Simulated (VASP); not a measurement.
Crystal: Ti.

```
Ti
1.0
     0.00000    2.05648    2.05648
     2.05648    0.00000    2.05648
     2.05648    2.05648    0.00000
Ti
1
Direct
  0.00000 0.00000 0.00000
```

Base run:

* Program: VASP 6.6.1
* Functional: r2SCAN
* Potentials or basis: VASP PAW PBE potentials, release 64 (Ti_sv)
* Cutoff: 440 eV
* k mesh: 14 × 14 × 14
* Occupations: fermi-dirac, width 0.05 eV
* Spin: no spin polarisation

Its results: band gap on the k mesh zero (band 6 reaches 9.21 eV, above the bottom of band 7 at 7.86 eV); pressure -0.1 GPa.

The run is repeated on the same cell with these changes: cutoff from 440 eV to 550 eV; further incar settings from ALGO = Normal; EDIFF = 1e-08; NBANDS = 12 to ALGO = Normal; EDIFF = 1e-06; NBANDS = 12. What comes out?

Band gap on the k mesh zero (band 6 reaches 9.21 eV, above the bottom of band 7 at 7.86 eV); pressure 0.3 GPa.

Caveats: the PAW data sets were made with another functional, which shifts forces and pressure a little.

Run times: of two timed runs behind this, the shorter took 49 s of wall time and the longer 50 s, on one MPI rank of Intel Xeon 6975P-C. Of these: r2SCAN single point, 49 s. Launch command: `mpirun -np 1 vasp_std > vasp.out`. The hosts were shared, so the times are rough.
